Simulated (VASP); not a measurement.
# LiH21O11 in VASP: further runs

LiH21O11 is run at these levels: PBE; tasks: single point.

Everything below comes from runs of VASP 6.6.1. Logs are shortened: lines on timing, memory, paths and dates and some standing lists are left out, and cuts for length are marked.

## 1. The cell of the first run

The cell holds a disordered packing, 33 atoms: a = 7.647 Å, b = 7.647 Å, c = 7.647 Å, α = 90.00°, β = 90.00°, γ = 90.00°.

## 2. Single point, PBE

Contents of INCAR:

```
  ALGO = Normal
  EDIFF = 1E-6
  ENCUT = 650
  GGA = PE
  GGA_COMPAT = F
  ISIF = 2
  ISMEAR = -1
  LASPH = T
  LCHARG = F
  LREAL = Auto
  LWAVE = F
  NBANDS = 67
  NELM = 120
  PREC = Accurate
  SIGMA = 0.02
```

Contents of KPOINTS:

```
k-points
0
Gamma
  1 1 1
```

Contents of POSCAR:

```
LiH21O11
1.0
    7.6471670000      0.0000000000      0.0000000000
    0.0000000000      7.6471670000      0.0000000000
    0.0000000000      0.0000000000      7.6471670000
O H Li
11 21 1
Direct
    0.8368981611      0.8237429626      0.7969879565
    0.9851229874      1.0471851864      0.0491554585
    0.6998931761      0.2918466407      0.1983218099
    0.6531699909      0.5630712655      0.4651788041
    0.4802432064      0.7009000850      0.7682191327
    0.2879759262      0.7510886058      0.3291414978
    0.1461979319      1.0839831273      0.4855523621
    0.1927380427      0.4757055783      0.6826711121
    0.4192140697      0.9903275291      1.0373384026
    0.9859206684      0.6182158700      0.2035001982
   -0.1967526013      0.4461259967      0.9064925612
    0.9153716664      0.8892181902      0.8708846034
    0.7447202343      0.8955865617      0.7625045981
    0.9203408269      0.9456704686      0.0687182587
    1.1071551072      1.0269947027      0.0733081937
    0.7323365633      0.3773162009      0.0988993702
    0.7775428469      0.2014863805      0.1602031184
    0.6485539024      0.4418760568      0.4263801222
    0.5449599832      0.6071529496      0.4283285562
    0.4387376397      0.7612230778      0.8705053780
    0.3893075697      0.6039229953      0.7527101213
    0.2369504942      0.8465749473      0.3967874639
    0.1813089736      0.6985855023      0.2760499411
    0.0473508686      1.1490660528      0.4453806227
    0.1807597506      1.1542967481      0.5833925165
    0.1094392211      0.5812087012      0.6873656610
    0.1518993897      0.4196194486      0.7938233858
    0.3717716639      0.9141555298      1.1272932839
    0.4905738295      1.0716125331      1.0934376090
    0.8996272737      0.5561275175      0.2838306003
    0.9421528260      0.5782664351      0.0947801977
   -0.1514547806      0.3336660491      0.8682038721
    0.7109037896      0.6026414749      0.7463548266
```

Potentials or basis: VASP PAW PBE potentials, release 64 (O, H, Li_sv).

The run is started by

```bash
$ cat potpaw_PBE.64/O/POTCAR potpaw_PBE.64/H/POTCAR potpaw_PBE.64/Li_sv/POTCAR > POTCAR
$ mpirun -np 1 vasp_gam > vasp.out
```

OUTCAR:

```text
EDIFF = 1E-6
   ENCUT = 650
   GGA = PE
   ISIF = 2
   ISMEAR = -1
   LASPH = T
   LREAL = Auto
   NELM = 120
   PREC = Accurate

 ion  position               nearest neighbor table
   1  0.837  0.824  0.797-  13 0.93  12 0.96  33 1.98
   2  0.985  0.047  0.049-  14 0.93  15 0.96
   3  0.700  0.292  0.198-  17 0.96  16 1.03
   4  0.653  0.563  0.465-  19 0.94  18 0.97  33 2.22
   5  0.480  0.701  0.768-  20 0.96  21 1.02  33 1.92
   6  0.288  0.751  0.329-  22 0.98  23 1.00
   7  0.146  0.084  0.486-  24 0.96  25 0.96
   8  0.193  0.476  0.683-  27 1.00  26 1.03
   9  0.419  0.990  0.037-  29 0.93  28 0.97
  10  0.986  0.618  0.204-  31 0.95  30 1.02
  11  0.803  0.446  0.906-  32 0.97  33 1.85
  12  0.915  0.889  0.871-   1 0.96
  13  0.745  0.896  0.763-   1 0.93
  14  0.920  0.946  0.069-   2 0.93
  15  0.107  0.027  0.073-   2 0.96
  16  0.732  0.377  0.099-   3 1.03
  17  0.778  0.201  0.160-   3 0.96
[... 13 lines left out ...]
  31  0.942  0.578  0.095-  10 0.95
  32  0.849  0.334  0.868-  11 0.97
  33  0.711  0.603  0.746-  11 1.85   5 1.92   1 1.98   4 2.22

  LATTYP: Found a simple cubic cell.
 ALAT       =     7.6471670000

  Lattice vectors:

 A1 = (   7.6471670000,   0.0000000000,   0.0000000000)
 A2 = (   0.0000000000,   7.6471670000,   0.0000000000)
 A3 = (   0.0000000000,   0.0000000000,   7.6471670000)

Analysis of symmetry for initial positions (statically):
=====================================================================
 Subroutine PRICEL returns:
 Original cell was already a primitive cell.

 Routine SETGRP: Setting up the symmetry group for a
 simple cubic supercell.

 Subroutine GETGRP returns: Found  1 space group operations
 (whereof  1 operations were pure point group operations)
 out of a pool of 48 trial point group operations.

The static configuration has the point symmetry C_1 .

Analysis of symmetry for dynamics (positions and initial velocities):
=====================================================================
 Subroutine PRICEL returns:
 Original cell was already a primitive cell.

 Routine SETGRP: Setting up the symmetry group for a
 simple cubic supercell.

 Subroutine GETGRP returns: Found  1 space group operations
 (whereof  1 operations were pure point group operations)
 out of a pool of 48 trial point group operations.

The dynamic configuration has the point symmetry C_1 .

 Subroutine INISYM returns: Found  1 space group operations
 (whereof  1 operations are pure point group operations),
 and found     1 'primitive' translations

----------------------------------------------------------------------------------------

                                     Primitive cell

  volume of cell :     447.1999

  direct lattice vectors                    reciprocal lattice vectors
     7.647167000  0.000000000  0.000000000     0.130767381  0.000000000  0.000000000
     0.000000000  7.647167000  0.000000000     0.000000000  0.130767381  0.000000000
     0.000000000  0.000000000  7.647167000     0.000000000  0.000000000  0.130767381

  length of vectors
     7.647167000  7.647167000  7.647167000     0.130767381  0.130767381  0.130767381

  position of ions in fractional coordinates (direct lattice)
     0.836898161  0.823742963  0.796987956
     0.985122987  0.047185186  0.049155459
     0.699893176  0.291846641  0.198321810
     0.653169991  0.563071265  0.465178804
     0.480243206  0.700900085  0.768219133
     0.287975926  0.751088606  0.329141498
[... 25 lines left out ...]
     0.848545219  0.333666049  0.868203872
     0.710903790  0.602641475  0.746354827

  ion indices of the primitive-cell ions
   primitive index   ion index
                 1           1
                 2           2
                 3           3
                 4           4
                 5           5
                 6           6
[... 25 lines left out ...]
                32          32
                33          33

----------------------------------------------------------------------------------------

 KPOINTS: k-points

Automatic generation of k-mesh.
 Grid dimensions read from file:
 generate k-points for:    1    1    1

 Generating k-lattice:

  Cartesian coordinates                     Fractional coordinates (reciprocal lattice)
     0.130767381  0.000000000  0.000000000     1.000000000  0.000000000  0.000000000
     0.000000000  0.130767381  0.000000000     0.000000000  1.000000000  0.000000000
     0.000000000  0.000000000  0.130767381     0.000000000  0.000000000  1.000000000

  Length of vectors
     0.130767381  0.130767381  0.130767381

  Shift w.r.t. Gamma in fractional coordinates (k-lattice)
     0.000000000  0.000000000  0.000000000

 Subroutine IBZKPT returns following result:
 ===========================================

 Found      1 irreducible k-points:

 Following reciprocal coordinates:
            Coordinates               Weight
  0.000000  0.000000  0.000000      1.000000
   k-points           NKPTS =      1   k-points in BZ     NKDIM =      1   number of bands    NBANDS=     67
   number of dos      NEDOS =    301   number of ions     NIONS =     33
   total plane-waves  NPLWV = 262144
   dimension x,y,z NGX =    64 NGY =   64 NGZ =   64
   dimension x,y,z NGXF=   128 NGYF=  128 NGZF=  128
   ions per type =              11  21   1
   NGX,Y,Z   is equivalent  to a cutoff of  13.91, 13.91, 13.91 a.u.
   NGXF,Y,Z  is equivalent  to a cutoff of  27.83, 27.83, 27.83 a.u.
 SYSTEM =  unknown system
   PREC   = accura    normal or accurate (medium, high low for compatibility)
   ISTART =      0    job   : 0-new  1-cont  2-samecut
   ICHARG =      2    charge: 1-file 2-atom 10-const
   ISPIN  =      1    spin polarized calculation?
   LNONCOLLINEAR =      F non collinear calculations
   LSORBIT =      F    spin-orbit coupling
   LASPH  =      T    aspherical Exc in radial PAW
   ENCUT  =  650.0 eV  47.77 Ry    6.91 a.u.  15.90 15.90 15.90*2*pi/ulx,y,z
   NELM   =    120;   NELMIN=  2; NELMDL= -5     # of ELM steps
   EDIFF  = 0.1E-05   stopping-criterion for ELM
   LREAL  =      T    real-space projection
   EDIFFG = 0.1E-04   stopping-criterion for IOM
   NSW    =      0    number of steps for IOM
   IBRION =     -1    ionic relax: 0-MD 1-quasi-New 2-CG
   NFREE  =      0    steps in history (QN), initial steepest desc. (CG)
   ISIF   =      2    stress and relaxation
   ISYM   =      2    0-nonsym 1-usesym 2-fastsym
   POTIM  = 0.5000    time-step for ionic-motion
   TEBEG  =    0.0;   TEEND  =   0.0 temperature during run
   PSTRESS=    0.0 pullay stress
   NELECT =      90.0000    total number of electrons
   NUPDOWN=      -1.0000    fix difference up-down
   EMIN   =  10.00;   EMAX   =-10.00  energy-range for DOS
   EFERMI =   0.00;   METHOD = LEGACY
   ISMEAR =    -1;   SIGMA  =   0.02  broadening in eV -4-tet -1-fermi 0-gaus
   EFERMI_NEDOS =   21; number of points for ismear=-14 and -15
   IALGO  =     38    algorithm
   IMIX   =      4    mixing-type and parameters
     AMIX     =   0.40;   BMIX     =  1.00
     AMIX_MAG =   1.60;   BMIX_MAG =  1.00
  volume/ion in A,a.u.               =      13.55        91.45
  Fermi-wavevector in a.u.,A,eV,Ry     =   0.959375  1.812956 12.522809  0.920401
  Thomas-Fermi vector in A             =   2.088566
   LORBIT       =      0    0 simple, 1 ext, 2 COOP (PROOUT), +10 PAW based schemes
   GGA     = PE    functional components
   LHFCALC =     F    Hartree Fock is set to
   AEXX    =    0.0000 exact exchange contribution
   IVDW    =     0    specifies the selected vdW correction
   LEPSILON=     F    determine dielectric tensor
   LRPA    =     F    only Hartree local field effects (RPA)
 non-spin polarized calculation
  energy-cutoff  :      650.00
  volume of cell :      447.20
 maximum number of plane-waves:      8416
 NGX is ok and might be reduce to    64

 number of electron      90.0000005 magnetization

 Free energy of the ion-electron system (eV)
  ---------------------------------------------------
  ext. energy  EPLUGINS =         0.00000000
  ---------------------------------------------------
  free energy    TOTEN  =      -159.54360809 eV

  energy without entropy =     -159.54360809  energy(sigma->0) =     -159.54360809

 E-fermi :  -2.4708     XC(G=0):  -5.7597

 val. band max:       -3.0357694317   @ k =   0.0000   0.0000   0.0000
 cond. band min:      -0.0750090932   @ k =   0.0000   0.0000   0.0000
 fundamental gap:      2.9607603385
 Fermi energy:        -2.4707716612

 k-point     1 :       0.0000    0.0000    0.0000
  band No.  band energies     occupation
      1     -45.7897      2.00000
      2     -24.1726      2.00000
      3     -23.6538      2.00000
      4     -23.3925      2.00000
      5     -23.2995      2.00000
      6     -23.1489      2.00000
[... 49 lines left out ...]
     56       4.6290      0.00000
     57       4.7001      0.00000
 [bands above 57 left out]

------------------------ aborting loop because EDIFF is reached ----------------------------------------

  FORCE on cell =-STRESS in cart. coord.  units (eV):
  Direction    XX          YY          ZZ          XY          YZ          ZX
  --------------------------------------------------------------------------------------
  -------------------------------------------------------------------------------------
  Total        1.4806584      2.6640163      1.5559348     -1.1301312      1.5997337      3.2665045
  in kB        5.3047356      9.5443365      5.5744274     -4.0489061      5.7313451     11.7028629
  external PRESSURE =       6.8078331 kB  Pullay stress =       0.0000000 kB

 VOLUME and BASIS-vectors are now :
 -----------------------------------------------------------------------------
  energy-cutoff  :      650.00
  volume of cell :      447.20
      direct lattice vectors                 reciprocal lattice vectors
     7.647167000  0.000000000  0.000000000     0.130767381  0.000000000  0.000000000
     0.000000000  7.647167000  0.000000000     0.000000000  0.130767381  0.000000000
     0.000000000  0.000000000  7.647167000     0.000000000  0.000000000  0.130767381

 POSITION                                       TOTAL-FORCE (eV/Angst)
 -----------------------------------------------------------------------------------
      6.39990      6.29930      6.09470         1.223633     -1.932868     -0.027144
      7.53340      0.36083      0.37590         0.368112      2.158510     -0.818177
      5.35220      2.23180      1.51660        -0.403681      0.857352     -0.009873
      4.99490      4.30590      3.55730         1.927294     -0.899644      0.980740
      3.67250      5.35990      5.87470        -1.098710     -1.442335     -0.387658
      2.20220      5.74370      2.51700        -0.160604      0.219921     -0.407965
[... 25 lines left out ...]
      6.48897      2.55160      6.63930        -0.046716      0.040754      0.101507
      5.43640      4.60850      5.70750         0.074100     -0.233425      0.033381
 -----------------------------------------------------------------------------------
    total drift:                                0.000415      0.003163      0.001513

  FREE ENERGIE OF THE ION-ELECTRON SYSTEM (eV)
  ---------------------------------------------------
  free  energy   TOTEN  =      -159.5436080949 eV

  energy  without entropy=     -159.5436080949  energy(sigma->0) =     -159.54360809
```

It took 72 s on 1 thread of Intel Xeon 8481C, shared host; peak memory 0.54 GiB.

Results:

```yaml
Free_energy: -159.5436 eV
Pressure: 0.7 GPa
Largest_force: 2.779 eV/Å
Band_gap_on_the_k_mesh: 2.96 eV
```

Forces in eV/Å, atoms in the order of the input:
```
O    1.224 -1.933 -0.027
O    0.368  2.159 -0.818
O   -0.404  0.857 -0.010
O    1.927 -0.900  0.981
O   -1.099 -1.442 -0.388
O   -0.161  0.220 -0.408
O    0.254 -0.615 -0.091
O   -1.655  1.262  1.484
O   -1.639 -1.551 -1.622
O   -0.846 -0.247  2.579
O    0.369  0.131  0.125
H    0.308  0.557 -0.220
H   -1.574  1.650 -0.529
H   -0.841 -2.030  1.205
H    0.551 -0.225  0.196
H   -0.420 -0.100 -0.216
H    0.748 -0.968  0.140
H    0.235 -0.338 -0.360
H   -2.029  1.159 -0.621
H    0.078  0.712  0.610
H    0.823  0.944 -0.248
H    0.189  0.296  0.267
H    0.191 -0.305  0.066
H   -0.805  0.273 -0.663
H    0.601  0.306  0.635
H    1.189 -1.472 -0.483
H    0.342  0.188 -0.762
H    0.082 -0.397  0.763
H    1.433  1.788  1.211
H    1.112  1.046 -0.653
H   -0.580 -0.830 -2.275
H   -0.047  0.041  0.102
Li   0.074 -0.233  0.033
```

Caveat: the k points lie up to 0.82 Å⁻¹ apart; the atoms stand as in a frame of molecular dynamics.

## 3. Single point, PBE

Contents of INCAR:

```
SYSTEM = LiH21O11
ALGO = Normal
EDIFF = 1E-6
ENCUT = 650
GGA = PE
GGA_COMPAT = .False.
ISIF = 2
ISMEAR = -1
LASPH = .True.
LCHARG = .False.
LREAL = Auto
LWAVE = .False.
NBANDS = 67
NELM = 120
PREC = Accurate
SIGMA = 0.02
```

Contents of KPOINTS:

```
k-points
0
Gamma
  1 1 1
  0 0 0
```

Contents of POSCAR:

```
LiH21O11
1.0
    7.6471670000      0.0000000000      0.0000000000
    0.0000000000      7.6471670000      0.0000000000
    0.0000000000      0.0000000000      7.6471670000
O H Li
11 21 1
Direct
    0.7793212833      0.7871019425      0.8223568284
    0.9382690348      0.9561710892      0.1263082132
    0.6426170633      0.3726216519      0.2157531018
    0.6374386750      0.5633981839      0.5344593625
    0.4779678540      0.4789486093      0.8771222075
    0.4253078297      0.8914412357      0.2986988515
    0.1358019251      0.9947474666      0.4659241782
    0.1067846433      0.4861669688      0.5681581166
    0.3220931359      1.0105964732      0.9905498337
    0.9606041035      0.6264542150      0.1746267605
   -0.0424732453      0.4248370671      0.8959134801
    0.8295098041      0.8886951207      0.8896104924
    0.8425342352      0.7918880286      0.7105114875
    0.9385305696      0.8299413364      0.1483294402
    1.0623934328      0.9816838053      0.0979316916
    0.7337750045      0.2855174995      0.1722991011
    0.5354924248      0.3419305476      0.1553385718
    0.6444870368      0.4770655590      0.4425037403
    0.5253056459      0.6276441982      0.5317132475
    0.4303292971      0.5504652900      0.9664494054
    0.3879998959      0.4908092108      0.7819889379
    0.3008695900      0.8826013607      0.3556088157
    0.5124642891      0.8206045454      0.3529280843
    0.0287426703      1.0316107913      0.4013643222
    0.1627923125      1.0851992640      0.5597628507
    0.0364056388      0.5143081091      0.4679772261
    0.0418194084      0.4631519097      0.6806311409
    0.3585118515      1.1304578545      0.9638079043
    0.3719678150      0.9901575315      1.1121242677
    0.8579909397      0.5569382753      0.2116208525
    0.9824553328      0.5589913232      0.0607806786
    0.0122921338      0.3078787216      0.9291414716
    0.7404049107      0.4719133242      0.8569578773
```

Potentials or basis: VASP PAW PBE potentials, release 64 (O, H, Li_sv).

The run is started by

```bash
$ cat potpaw_PBE.64/O/POTCAR potpaw_PBE.64/H/POTCAR potpaw_PBE.64/Li_sv/POTCAR > POTCAR
$ mpirun -np 1 vasp_gam > vasp.out
```

OUTCAR:

```text
SYSTEM = LiH21O11
   EDIFF = 1E-6
   ENCUT = 650
   GGA = PE
   ISIF = 2
   ISMEAR = -1
   LASPH = .True.
   LREAL = Auto
   NELM = 120
   PREC = Accurate

 ion  position               nearest neighbor table
   1  0.779  0.787  0.822-  13 0.98  12 1.01
   2  0.938  0.956  0.126-  14 0.98  15 0.99
   3  0.643  0.373  0.216-  17 0.97  16 1.02
   4  0.637  0.563  0.534-  18 0.97  19 0.99
   5  0.478  0.479  0.877-  20 0.95  21 1.01  33 2.01
   6  0.425  0.891  0.299-  23 0.95  22 1.05
   7  0.136  0.995  0.466-  24 1.00  25 1.02
   8  0.107  0.486  0.568-  26 0.96  27 1.01
[... 321 lines left out ...]
  Total       -6.3587164     -3.7794977     -3.3295017      0.4167322     -0.6900355     -0.3008438
  in kB      -22.7812902    -13.5407570    -11.9285621      1.4930209     -2.4721811     -1.0778293
  external PRESSURE =     -16.0835364 kB  Pullay stress =       0.0000000 kB

 VOLUME and BASIS-vectors are now :
 -----------------------------------------------------------------------------
  energy-cutoff  :      650.00
  volume of cell :      447.20
      direct lattice vectors                 reciprocal lattice vectors
     7.647167000  0.000000000  0.000000000     0.130767381  0.000000000  0.000000000
     0.000000000  7.647167000  0.000000000     0.000000000  0.130767381  0.000000000
     0.000000000  0.000000000  7.647167000     0.000000000  0.000000000  0.130767381

 POSITION                                       TOTAL-FORCE (eV/Angst)
 -----------------------------------------------------------------------------------
      5.95960      6.01910      6.28870         0.568174      0.890637     -0.136108
      7.17510      7.31200      0.96590         0.607574      1.787699     -0.279216
      4.91420      2.84950      1.64990         1.651704     -1.062151     -0.480532
      4.87460      4.30840      4.08710        -0.117561      0.938787      0.947833
      3.65510      3.66260      6.70750        -0.692408     -0.799356     -1.604708
      3.25240      6.81700      2.28420        -2.345057      0.452491      0.034513
[... 25 lines left out ...]
      0.09400      2.35440      7.10530        -0.836877      1.798111     -0.535986
      5.66200      3.60880      6.55330        -0.706085      0.855956     -0.491081
 -----------------------------------------------------------------------------------
    total drift:                                0.002707     -0.001399     -0.001856

  FREE ENERGIE OF THE ION-ELECTRON SYSTEM (eV)
  ---------------------------------------------------
  free  energy   TOTEN  =      -159.0462944223 eV

  energy  without entropy=     -159.0462944223  energy(sigma->0) =     -159.04629442
```

Run time: 1.9 min. Hardware: 1 thread of Intel Xeon 8481C, shared host; peak memory 0.54 GiB.

Results:

| Item | Value |
| --- | --- |
| Free energy | -159.0463 eV |
| Pressure | -1.6 GPa |
| Largest force | 2.645 eV/Å |
| Band gap on the k mesh | 3.44 eV |

Forces in eV/Å, atoms in the order of the input:
```
O    0.568  0.891 -0.136
O    0.608  1.788 -0.279
O    1.652 -1.062 -0.481
O   -0.118  0.939  0.948
O   -0.692 -0.799 -1.605
O   -2.345  0.452  0.035
O   -0.424  1.172  0.999
O    1.028 -0.482  0.919
O    0.163  0.623  0.853
O   -0.473 -1.281  0.203
O    1.457 -2.142  0.530
H   -0.368 -1.049 -0.112
H   -0.261 -0.145  0.327
H   -0.063 -1.006  0.175
H   -0.499 -0.055 -0.117
H   -1.297  0.944  0.582
H   -0.125 -0.169 -0.046
H   -0.581 -0.233 -0.703
H    0.657 -0.827 -0.184
H   -0.424  1.006  1.074
H    0.935 -0.263  0.671
H    2.122  0.295 -0.214
H    0.384 -0.510  0.443
H    0.758 -0.194  0.360
H   -0.526 -1.148 -1.542
H   -0.528  0.196 -0.088
H   -0.234  0.257 -0.508
H   -0.150 -0.297 -0.145
H   -0.099 -0.317 -0.903
H    0.253  0.699  0.121
H    0.166  0.063 -0.151
H   -0.837  1.798 -0.536
Li  -0.706  0.856 -0.491
```

Stress tensor (GPa, compression positive):
```
-2.28  0.15 -0.11
 0.15 -1.35 -0.25
-0.11 -0.25 -1.19
```

Caveat: the k points lie up to 0.82 Å⁻¹ apart.
